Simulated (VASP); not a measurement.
Wanted: the native input for a VASP 6.6.1 run.

```yaml
Task: relaxation of cell and atoms
Functional: LDA
Potentials_or_basis: VASP PAW LDA potentials, release 64 (Pb_d, S)
Cutoff: 500 eV
k_mesh: 10 × 10 × 10
Occupations: gaussian, width 0.02 eV
Spin: no spin polarisation
Dipole_correction: no
Further_INCAR_settings: ALGO = Normal; EDIFF = 1e-07; IBRION = 2; EDIFFG = -0.01; NSW = 80; ISIF = 3
```

The structure of PbS lies in POSCAR:

```
PbS
1.0
    0.0000000000      2.9657500000      2.9657500000
    2.9657500000      0.0000000000      2.9657500000
    2.9657500000      2.9657500000      0.0000000000
Pb S
1 1
Direct
    0.0000000000      0.0000000000      0.0000000000
    0.5000000000      0.5000000000      0.5000000000
```

These files were run (other wordings do the same):

INCAR

```
SYSTEM = PbS
  ALGO = Normal
  EDIFF = 1E-7
  EDIFFG = -0.01
  ENCUT = 500
  GGA_COMPAT = .False.
  IBRION = 2
  ISIF = 3
  ISMEAR = 0
  LASPH = .True.
  LCHARG = .False.
  LREAL = .False.
  LWAVE = .False.
  NELM = 120
  NELMIN = 4
  NSW = 80
  PREC = Accurate
  SIGMA = 0.02
```

KPOINTS

```
k-points
0
Gamma
  10 10 10
  0 0 0
```

Potentials or basis: VASP PAW LDA potentials, release 64 (Pb_d, S).

Command:

```bash
$ cat potpaw_LDA.64/Pb_d/POTCAR potpaw_LDA.64/S/POTCAR > POTCAR
$ mpirun -np 1 vasp_std > vasp.out
```

Results of the run:

```json
{
 "Relaxed volume": "24.99 Å³/atom",
 "Relaxed cell": "a = 4.135 Å, b = 4.135 Å, c = 4.135 Å, α = 60.00°, β = 60.00°, γ = 60.00°",
 "Space group after relaxing (to 0.1 Å)": "Fm-3m (No. 225)",
 "Energy gained by relaxing": "8.9 meV/atom",
 "Ionic steps": "3",
 "Pressure after relaxing": "0.0 GPa",
 "Band gap on the k mesh": "0.04 eV"
}
```

Caveat: spin-orbit coupling is left out, which moves the levels of the heavy elements.

It took 83 s on 1 thread of Intel(R) Xeon(R) Processor (Emerald Rapids), on a shared host, peak memory 0.18 GiB.
